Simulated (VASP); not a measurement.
# TeAs2S2 (R-3m) in VASP: a series of runs, part 2 of 2

VASP 6.6.1.

### Step 4. Single point, PBE

This run uses another cell than the first one, of 22.77 Å³/atom.

INCAR

```
SYSTEM = TeAs2S2
PREC     = Accurate       ! precision mode
ENCUT    = 520            ! plane-wave cutoff, eV
EDIFF    = 1E-6           ! SCF threshold, eV
ISMEAR   = -1             ! smearing method
SIGMA    = 0.02           ! smearing width, eV
LREAL    = .False.        ! projectors in reciprocal space
LASPH    = .True.         ! aspherical terms in the spheres
NELM     = 60             ! most SCF steps
ALGO     = Normal         ! electronic algorithm
ISIF     = 2              ! what is computed and relaxed
LWAVE    = .False.        ! write WAVECAR
LCHARG   = .True.         ! write CHGCAR
GGA      = PE             ! functional
LELF     = .True.         ! ELF
LVHAR    = .True.       
NBANDS   = 22             ! bands
```

KPOINTS

```
Automatic mesh
0
Gamma
  8 8 8
  0 0 0
```

POSCAR

```
TeAs2S2
1.0
    1.8832665111      1.0873044272      9.2682243471
   -1.8832665111      1.0873044272      9.2682243471
    0.0000000000     -2.1746088543      9.2682243471
As S Te
2 2 1
Direct
    0.4041420243      0.4041420243      0.4041420243
    0.5958579757      0.5958579757      0.5958579757
    0.2162241301      0.2162241301      0.2162241301
    0.7837758699      0.7837758699      0.7837758699
    0.0000000000      0.0000000000      0.0000000000
```

Potentials or basis: VASP PAW PBE potentials, release 64 (As, S, Te).

Command:

```console
$ cat potpaw_PBE.64/As/POTCAR potpaw_PBE.64/S/POTCAR potpaw_PBE.64/Te/POTCAR > POTCAR
$ mpirun -np 1 vasp_std > vasp.out
```

OUTCAR:

```text
SYSTEM = TeAs2S2
   PREC = Accurate
   ENCUT = 520
   EDIFF = 1E-6
   ISMEAR = -1
   LREAL = .False.
   LASPH = .True.
   NELM = 60
   ISIF = 2
   GGA = PE

 ion  position               nearest neighbor table
   1  0.404  0.404  0.404-   4 2.53   4 2.53   4 2.53   5 2.93   5 2.93   5 2.93
   2  0.596  0.596  0.596-   3 2.53   3 2.53   3 2.53   5 2.93   5 2.93   5 2.93
   3  0.216  0.216  0.216-   2 2.53   2 2.53   2 2.53
   4  0.784  0.784  0.784-   1 2.53   1 2.53   1 2.53
   5  0.000  0.000  0.000-   2 2.93   2 2.93   1 2.93   1 2.93   2 2.93   1 2.93

  LATTYP: Found a trigonal (rhomboedric) cell.
 ALAT       =     9.5199215447
 COS(alpha) =     0.9217315336

  Lattice vectors:

 A1 = (   1.8832665111,   1.0873044272,   9.2682243471)
 A2 = (  -1.8832665111,   1.0873044272,   9.2682243471)
 A3 = (   0.0000000000,  -2.1746088543,   9.2682243471)

Analysis of symmetry for initial positions (statically):
=====================================================================
 Subroutine PRICEL returns:
 Original cell was already a primitive cell.

 Routine SETGRP: Setting up the symmetry group for a
 trigonal (rhombohedral) supercell.

 Subroutine GETGRP returns: Found 12 space group operations
 (whereof 12 operations were pure point group operations)
 out of a pool of 12 trial point group operations.

The static configuration has the point symmetry D_3d.

Analysis of symmetry for dynamics (positions and initial velocities):
=====================================================================
 Subroutine PRICEL returns:
 Original cell was already a primitive cell.

 Routine SETGRP: Setting up the symmetry group for a
 trigonal (rhombohedral) supercell.

 Subroutine GETGRP returns: Found 12 space group operations
 (whereof 12 operations were pure point group operations)
 out of a pool of 12 trial point group operations.

The dynamic configuration has the point symmetry D_3d.

 Subroutine INISYM returns: Found 12 space group operations
 (whereof 12 operations are pure point group operations),
 and found     1 'primitive' translations

----------------------------------------------------------------------------------------

                                     Primitive cell

  volume of cell :     113.8704

  direct lattice vectors                    reciprocal lattice vectors
     1.883266511  1.087304427  9.268224347     0.265496146  0.153284271  0.035965177
    -1.883266511  1.087304427  9.268224347    -0.265496146  0.153284271  0.035965177
     0.000000000 -2.174608854  9.268224347     0.000000000 -0.306568542  0.035965177

  length of vectors
     9.519921545  9.519921545  9.519921545     0.308670966  0.308670966  0.308670966

  position of ions in fractional coordinates (direct lattice)
     0.404142024  0.404142024  0.404142024
     0.595857976  0.595857976  0.595857976
     0.216224130  0.216224130  0.216224130
     0.783775870  0.783775870  0.783775870
     0.000000000  0.000000000  0.000000000

  ion indices of the primitive-cell ions
   primitive index   ion index
                 1           1
                 2           2
                 3           3
[... 25 lines left out ...]
 ===========================================

 Found     65 irreducible k-points:

 Following reciprocal coordinates:
            Coordinates               Weight
  0.000000  0.000000  0.000000      1.000000
  0.125000  0.000000  0.000000      6.000000
  0.250000  0.000000  0.000000      6.000000
  0.375000  0.000000  0.000000      6.000000
  0.500000  0.000000  0.000000      3.000000
  0.125000  0.125000  0.000000      6.000000
[... 16 lines left out ...]
  0.250000  0.125000  0.125000      6.000000
  0.375000  0.125000  0.125000      6.000000
 [... further k-points ...]
   k-points           NKPTS =     65   k-points in BZ     NKDIM =     65   number of bands    NBANDS=     22
   number of dos      NEDOS =    301   number of ions     NIONS =      5
   total plane-waves  NPLWV = 373248
   dimension x,y,z NGX =    72 NGY =   72 NGZ =   72
   dimension x,y,z NGXF=   144 NGYF=  144 NGZF=  144
   ions per type =               2   2   1
   NGX,Y,Z   is equivalent  to a cutoff of  12.57, 12.57, 12.57 a.u.
   NGXF,Y,Z  is equivalent  to a cutoff of  25.15, 25.15, 25.15 a.u.
 SYSTEM =  TeAs2S2
   PREC   = accura    normal or accurate (medium, high low for compatibility)
   ISTART =      0    job   : 0-new  1-cont  2-samecut
   ICHARG =      2    charge: 1-file 2-atom 10-const
   ISPIN  =      1    spin polarized calculation?
   LNONCOLLINEAR =      F non collinear calculations
   LSORBIT =      F    spin-orbit coupling
   LASPH  =      T    aspherical Exc in radial PAW
   ENCUT  =  520.0 eV  38.22 Ry    6.18 a.u.  17.70 17.70 17.70*2*pi/ulx,y,z
   NELM   =     60;   NELMIN=  2; NELMDL= -5     # of ELM steps
   EDIFF  = 0.1E-05   stopping-criterion for ELM
   LREAL  =      F    real-space projection
   EDIFFG = 0.1E-04   stopping-criterion for IOM
   NSW    =      0    number of steps for IOM
   IBRION =     -1    ionic relax: 0-MD 1-quasi-New 2-CG
   NFREE  =      0    steps in history (QN), initial steepest desc. (CG)
   ISIF   =      2    stress and relaxation
   ISYM   =      2    0-nonsym 1-usesym 2-fastsym
   POTIM  = 0.5000    time-step for ionic-motion
   TEBEG  =    0.0;   TEEND  =   0.0 temperature during run
   PSTRESS=    0.0 pullay stress
   NELECT =      28.0000    total number of electrons
   NUPDOWN=      -1.0000    fix difference up-down
   EMIN   =  10.00;   EMAX   =-10.00  energy-range for DOS
   EFERMI =   0.00;   METHOD = LEGACY
   ISMEAR =    -1;   SIGMA  =   0.02  broadening in eV -4-tet -1-fermi 0-gaus
   EFERMI_NEDOS =   21; number of points for ismear=-14 and -15
   IALGO  =     38    algorithm
   IMIX   =      4    mixing-type and parameters
     AMIX     =   0.40;   BMIX     =  1.00
     AMIX_MAG =   1.60;   BMIX_MAG =  1.00
  volume/ion in A,a.u.               =      22.77       153.69
  Fermi-wavevector in a.u.,A,eV,Ry     =   1.025630  1.938159 14.312191  1.051916
  Thomas-Fermi vector in A             =   2.159480
   LORBIT       =      0    0 simple, 1 ext, 2 COOP (PROOUT), +10 PAW based schemes
   GGA     = PE    functional components
   LHFCALC =     F    Hartree Fock is set to
   AEXX    =    0.0000 exact exchange contribution
   IVDW    =     0    specifies the selected vdW correction
   LEPSILON=     F    determine dielectric tensor
   LRPA    =     F    only Hartree local field effects (RPA)
 non-spin polarized calculation
  energy-cutoff  :      520.00
  volume of cell :      113.87
 maximum number of plane-waves:      3085
   NGX = 35   NGY = 35   NGZ = 35

 number of electron      28.0000001 magnetization

 Free energy of the ion-electron system (eV)
  ---------------------------------------------------
  ext. energy  EPLUGINS =         0.00000000
  ---------------------------------------------------
  free energy    TOTEN  =       -20.49946882 eV

  energy without entropy =      -20.49946882  energy(sigma->0) =      -20.49946882

 E-fermi :   5.5629     XC(G=0):  -9.7164

 val. band max:        5.2427863425   @ k =   0.5000   0.5000   0.3750
 cond. band min:       5.8852280762   @ k =   0.5000   0.5000   0.3750
 fundamental gap:      0.6424417338
 Fermi energy:         5.5628891991

 k-point     1 :       0.0000    0.0000    0.0000
  band No.  band energies     occupation
      1      -9.6579      2.00000
      2      -9.1386      2.00000
      3      -7.0166      2.00000
      4      -3.9176      2.00000
      5      -2.2214      2.00000
      6       2.8339      2.00000
[... 589 lines left out ...]
     21      10.1230      0.00000
     22      12.3127      0.00000

 [... further k-points ...]

------------------------ aborting loop because EDIFF is reached ----------------------------------------

  FORCE on cell =-STRESS in cart. coord.  units (eV):
  Direction    XX          YY          ZZ          XY          YZ          ZX
  --------------------------------------------------------------------------------------
  -------------------------------------------------------------------------------------
  Total        1.4851501      1.4851501      1.4830517      0.0000000      0.0000000      0.0000000
  in kB       20.8963389     20.8963389     20.8668142      0.0000000      0.0000000      0.0000000
  external PRESSURE =      20.8864973 kB  Pullay stress =       0.0000000 kB

 VOLUME and BASIS-vectors are now :
 -----------------------------------------------------------------------------
  energy-cutoff  :      520.00
  volume of cell :      113.87
      direct lattice vectors                 reciprocal lattice vectors
     1.883266511  1.087304427  9.268224347     0.265496146  0.153284271  0.035965177
    -1.883266511  1.087304427  9.268224347    -0.265496146  0.153284271  0.035965177
     0.000000000 -2.174608854  9.268224347     0.000000000 -0.306568542  0.035965177

 POSITION                                       TOTAL-FORCE (eV/Angst)
 -----------------------------------------------------------------------------------
      0.00000      0.00000     11.23704         0.000000      0.000000      0.017122
      0.00000      0.00000     16.56764         0.000000     -0.000000     -0.017122
      0.00000      0.00000      6.01204         0.000000     -0.000000     -0.042759
      0.00000      0.00000     21.79263         0.000000      0.000000      0.042759
      0.00000      0.00000      0.00000         0.000000     -0.000000     -0.000000
 -----------------------------------------------------------------------------------
    total drift:                               -0.000000      0.000000     -0.000000

  FREE ENERGIE OF THE ION-ELECTRON SYSTEM (eV)
  ---------------------------------------------------
  free  energy   TOTEN  =       -20.4994688202 eV

  energy  without entropy=      -20.4994688181  energy(sigma->0) =      -20.49946882
```

Run time: 23 min. Hardware: 1 thread of AMD EPYC 7R43 (Zen 3), shared host; peak memory 0.77 GiB.

What came out:

* Free energy: -20.4995 eV
* Pressure: 2.1 GPa
* Largest force: 0.043 eV/Å
* Band gap on the k mesh: 0.64 eV

Forces in eV/Å, atoms in the order of the input:
```
As   0.000  0.000  0.017
As   0.000  0.000 -0.017
S    0.000  0.000 -0.043
S    0.000  0.000  0.043
Te   0.000  0.000  0.000
```

Caveat: semilocal functionals underestimate gaps, and a narrow one can read as zero; spin-orbit coupling is left out, which moves the levels of the heavy elements. A k mesh can miss the band edges.

### Step 5. Single point, PBE (strain +3.0%)

INCAR

```
SYSTEM = TeAs2S2
PREC = Accurate
ENCUT = 520
EDIFF = 1E-7
ISMEAR = -1
SIGMA = 0.02
LREAL = .FALSE.
LASPH = .TRUE.
NELM = 100
ALGO = Normal
ISIF = 2
LWAVE = .FALSE.
LCHARG = .FALSE.
GGA = PE
NBANDS = 22
```

KPOINTS

```
regular mesh
0
G
  8 8 8
  0 0 0
```

POSCAR

```
TeAs2S2
1.0
    1.9397645065      1.1199235600      9.5462710775
   -1.9397645065      1.1199235600      9.5462710775
    0.0000000000     -2.2398471199      9.5462710775
As S Te
2 2 1
Direct
    0.4015966513      0.4015966513      0.4015966513
    0.5984033487      0.5984033487      0.5984033487
    0.2215259921      0.2215259921      0.2215259921
    0.7784740079      0.7784740079      0.7784740079
    0.0000000000      0.0000000000      0.0000000000
```

Command:

```console
$ cat potpaw_PBE.64/As/POTCAR potpaw_PBE.64/S/POTCAR potpaw_PBE.64/Te/POTCAR > POTCAR
$ mpirun -np 1 vasp_std > vasp.out
```

Run time: 33 min. Hardware: 1 thread of AMD EPYC 7R43 (Zen 3), shared host; peak memory 0.98 GiB.

The run converged. Its results:

```
Free energy            : -20.5125 eV
Pressure               : -1.1 GPa
Largest force          : 0.025 eV/Å
Band gap on the k mesh : 0.66 eV (least direct gap 0.67 eV)
```

Forces in eV/Å, atoms in the order of the input:
```
As   0.000  0.000  0.025
As   0.000  0.000 -0.025
S    0.000  0.000 -0.008
S    0.000  0.000  0.008
Te   0.000  0.000  0.000
```

Stress tensor (GPa, compression positive):
```
-1.89  0.00  0.00
 0.00 -1.89  0.00
 0.00  0.00  0.48
```

Levels at points of the mesh, in eV from the valence-band top:
```
           k point  band 11  band 12  band 13  band 14  band 15  band 16  band 17  band 18
(0.00, 0.00, 0.00)    -1.55    -0.37    -0.16    -0.16     0.95     1.18     1.18     2.75
(0.50, 0.00, 0.00)    -2.35    -1.37    -0.61    -0.60     1.03     2.17     3.13     3.62
(0.50, 0.50, 0.00)    -1.78    -1.25    -0.88    -0.69     1.25     2.36     2.42     3.61
(0.50, 0.50, 0.50)    -1.38    -0.33    -0.20    -0.20     0.94     1.29     1.29     2.64
```

Caveat: the cell differs from its parent crystal (strain +3.0%); semilocal functionals underestimate gaps, and a narrow one can read as zero; spin-orbit coupling is left out, which moves the levels of the heavy elements.

### Step 6. Overview

```csv
cell,gap on the mesh (eV),pressure (GPa),largest force (eV/Å)
"a = 9.425 Å, angles 22.8°, 5 atoms, atomic positions A",0.64,3.6,0.06
"a = 9.545 Å, angles 22.6°, 5 atoms, atomic positions B",0.66,2.6,0.05
"a = 9.520 Å, angles 22.8°, 5 atoms, atomic positions C",0.64,2.1,0.04
"a = 9.806 Å, angles 22.8°, 5 atoms, atomic positions D",0.66,-1.1,0.03
```

Alike in all rows: task single point; level PBE; potentials or basis VASP PAW PBE potentials, release 64 (As, S, Te); no spin polarisation; k mesh 8 × 8 × 8; cutoff (eV) 520; smearing fermi-dirac 0.02 eV.

Caveats: semilocal functionals underestimate gaps, and a narrow one can read as zero; spin-orbit coupling is left out, which moves the levels of the heavy elements; the cell stands under pressure (at least some runs).

Total energies depend on the potentials used, so only differences within one code and one set of settings carry meaning.
